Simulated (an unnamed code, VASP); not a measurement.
**Two plane-wave programs on SbPt**

File INCAR:

```
SYSTEM = SbPt
PREC     = Accurate       ! precision mode
ENCUT    = 430            ! plane-wave cutoff, eV
EDIFF    = 1E-8           ! SCF threshold, eV
ISMEAR   = -1             ! smearing method
SIGMA    = 0.08           ! smearing width, eV
LREAL    = .FALSE.        ! projectors in reciprocal space
LASPH    = .TRUE.         ! aspherical terms in the spheres
NELM     = 120            ! most SCF steps
ALGO     = Normal         ! electronic algorithm
ISIF     = 2              ! what is computed and relaxed
LWAVE    = .FALSE.        ! write WAVECAR
LCHARG   = .FALSE.        ! write CHGCAR
LEFG     = .TRUE.       
NBANDS   = 41             ! bands
GGA_COMPAT= .FALSE.
```

KPOINTS

```
regular mesh
0
G
  11 11 8
  0 0 0
```

File POSCAR:

```
SbPt
1.0
    4.1573496470      0.0000000000      0.0000000000
   -2.0786748235      3.6003704067      0.0000000000
    0.0000000000      0.0000000000      5.5082394667
Sb Pt
2 2
Direct
    0.3333333333      0.6666666667      0.2500000000
    0.6666666667      0.3333333333      0.7500000000
    0.0000000000      0.0000000000      0.0000000000
    0.0000000000      0.0000000000      0.5000000000
```

Input for the unnamed code:

```yaml
crystal:
  lattice:
    - [4.157349647, 0.0, 0.0]
    - [-2.0786748235, 3.6003704067, 0.0]
    - [0.0, 0.0, 5.5082394667]
  atoms:
    - { symbol: Sb, position: [0.3333333333, 0.6666666667, 0.25] }
    - { symbol: Sb, position: [0.6666666667, 0.3333333333, 0.75] }
    - { symbol: Pt, position: [0.0, 0.0, 0.0] }
    - { symbol: Pt, position: [0.0, 0.0, 0.5] }
kpoints:
  mp_grid: { grid: [11, 11, 8] }
scf:
  occupations: { method: fermi_dirac, width: 0.08 }
hamiltonian:
  xc: lda
  pseudopotentials: { kind: paw }
output:
  forces: true
  stress: true
  eigenvalues: true
  efg: { contact_densities: true }
```

Change from the starting cell: volume scaled by 1.02, PAW files.

Alike in both runs: task electric field gradients; functional LDA; k mesh 11 × 11 × 8; occupations fermi-dirac, width 0.08 eV; no spin polarisation.

|  | VASP | unnamed code |
| --- | --- | --- |
| version | VASP 6.6.1 | unnamed code |
| potentials or method | VASP PAW LDA potentials, release 64 (Sb_d_GW, Pt_sv_GW) | PAW with the unnamed code's default frozen-core files, scalar-relativistic |
| plane-wave cutoff (eV) | 430 | 420 |
| valence electrons in the cell | 66 | 66 |

|  | VASP | unnamed code | unnamed code less VASP |
| --- | --- | --- | --- |
| size of Vzz on the site where it differs most (V/Å²) | 106.1 | 54.4 | -51.68 |

LDA's correlation is that of Perdew and Zunger in VASP and of Perdew and Wang (1992) in the unnamed code.

Neither program's run includes spin-orbit coupling.

Cost of the runs:

- unnamed code: 17 s of wall time on 1 thread of an Arm Neoverse V1, started by `dft run input.yaml --threads 1 --pin off --max-ram 4096MiB --backend cpu --events-out ev --progress --plain --runs-dir out`.

Each time is that of a single run on a shared host, so it is rough. A run may also have computed things that aren't shown. The unnamed code was a development build. These times show the scale of the cost.
